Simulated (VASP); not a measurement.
A run of VASP 6.6.1 is set up as follows.

The input INCAR:

```
PREC = Accurate ; ENCUT = 400
EDIFF = 1E-6 ; ISMEAR = 0
SIGMA = 0.04 ; LREAL = False
LASPH = True ; NELM = 120
ALGO = Normal ; ISIF = 2
LWAVE = False ; LCHARG = False
LDIPOL = True ; IDIPOL = 3
DIPOL = 0.5 0.5 0.581 ; GGA = RE
IVDW = 12 ; NBANDS = 24
GGA_COMPAT = False ; NELMDL = -8
```

Contents of KPOINTS:

```
Automatic mesh
0
Gamma
  6 6 1
```

POSCAR

```
As
1.0
    6.1836484607      0.0000000000      0.0000000000
   -3.0918242303      5.3551966550      0.0000000000
    0.0000000000      0.0000000000     19.6000000000
As
6
Direct
    0.6666670000      0.6666670000      0.5451001140
    0.3346270106      0.9966205628      0.5450908442
    1.0049419854      0.3343843279      0.5450939006
    0.3354780474      0.3307541072      0.6166405962
    1.0002240093      0.6658082382      0.6165253904
    0.6705372706      1.0011000051      0.6165781368
```

Potentials or basis: VASP PAW PBE potentials, release 64 (As).

The run is started by

```sh
$ cat potpaw_PBE.64/As/POTCAR > POTCAR
$ mpirun -np 1 vasp_std > vasp.out
```

Q: What does it give for the band gap on the k mesh?

A: 1.57 eV.

Q: What does it give for the largest force?

A: 0.138 eV/Å.

Q: What does it give for the dispersion energy per atom?

A: -0.432 eV.

Forces on the atoms (eV/Å):
```
As   0.076 -0.040 -0.108
As  -0.003  0.083 -0.107
As  -0.073 -0.044 -0.108
As   0.002  0.036  0.106
As   0.030 -0.019  0.109
As  -0.032 -0.017  0.108
```

Caveat: the PAW data sets were made with another functional, which shifts forces and pressure a little.

Cost: the revPBE+D3(BJ) single point behind this (6 atoms in its input) took 11 min (wall time) on one MPI rank of Intel Xeon 8259CL. The host was shared with other jobs.
